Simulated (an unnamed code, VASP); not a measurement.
HfTa: VASP beside the unnamed code

Contents of INCAR:

```
PREC = Accurate
ENCUT = 600
EDIFF = 1E-6
ISMEAR = 0
SIGMA = 0.1
LREAL = F
LASPH = T
NELM = 60
ALGO = Normal
ISIF = 3
LWAVE = F
LCHARG = F
GGA = PE
IBRION = 2
NSW = 90
EDIFFG = -0.04
```

File KPOINTS:

```
regular mesh
0
Gamma
  6 6 4
```

The input POSCAR:

```
HfTa
1.0
    3.9218714609      0.0000000000      0.0000000000
   -1.9609357304      3.3964403155      0.0000000000
    0.0000000000      0.0000000000      6.2807418979
Hf Ta
2 2
Direct
    0.3333333333      0.6666666667      0.0000000000
    0.6666666667      0.3333333333      0.5000000000
    0.3333333333      0.6666666667      0.3821000000
    0.6666666667      0.3333333333      0.8821000000
```

Input for the unnamed code:

```yaml
crystal:
  lattice:
    - [3.9218714609, 0.0, 0.0]
    - [-1.9609357304, 3.3964403155, 0.0]
    - [0.0, 0.0, 6.2807418979]
  atoms:
    - { symbol: Hf, position: [0.3333333333, 0.6666666667, 0.0] }
    - { symbol: Hf, position: [0.6666666667, 0.3333333333, 0.5] }
    - { symbol: Ta, position: [0.3333333333, 0.6666666667, 0.3821] }
    - { symbol: Ta, position: [0.6666666667, 0.3333333333, 0.8821] }
basis:
  ecutwfc: 420
kpoints:
  mp_grid: { grid: [6, 6, 4] }
hamiltonian:
  xc: pbe
scf:
  occupations: { method: gaussian, width: 0.1 }
  lower_state_search: "off"
output:
  forces: true
  stress: true
  eigenvalues: true
relax:
  adjacent_minimum: "off"
  f_tol: 0.04
  max_steps: 70
  cell: { stress_tol: 0.4 }
```

Alike in both runs: task relaxation of cell and atoms; functional PBE; k mesh 6 × 6 × 4; occupations gaussian, width 0.1 eV; no spin polarisation.

|  | VASP | unnamed code |
| --- | --- | --- |
| version | VASP 6.6.1 | unnamed code |
| potentials or method | VASP PAW PBE potentials, release 64 (Hf_pv, Ta_pv), cutoff 600 eV | scalar-relativistic, plane waves, PAW |
| valence electrons in the cell | 42 | 78 |

```tsv
	VASP	unnamed code	unnamed code less VASP
gap on the k mesh at the Fermi level, each at its own relaxed structure (eV)	none	none	-
relaxed volume (Å³/atom)	27.83	27.93	+0.091
relaxed cell length with the largest relative difference (Å)	4.867	4.876	+0.0088
```

A gap of «none» marks a metal or a gap that the smearing closes. VASP's potentials hold 42 valence electrons a cell and the unnamed code's 78, so a difference there can come from the potentials and not from the codes.

Neither program's run includes spin-orbit coupling. Noted on VASP's run: the volume moved by over 15 %.

How long it took:

- unnamed code: 140 s of wall time on 1 thread of an Arm Neoverse V2, started by `dft run input.yaml --threads 1 --pin off --max-ram 2560MiB --backend cpu --events-out ev --progress --plain --runs-dir out`.

Each run was timed once on a host shared with other jobs, which can slow it. The unnamed code's time covers its whole relaxation, of 13 steps. The unnamed code was a development build. These times show the scale of the cost.
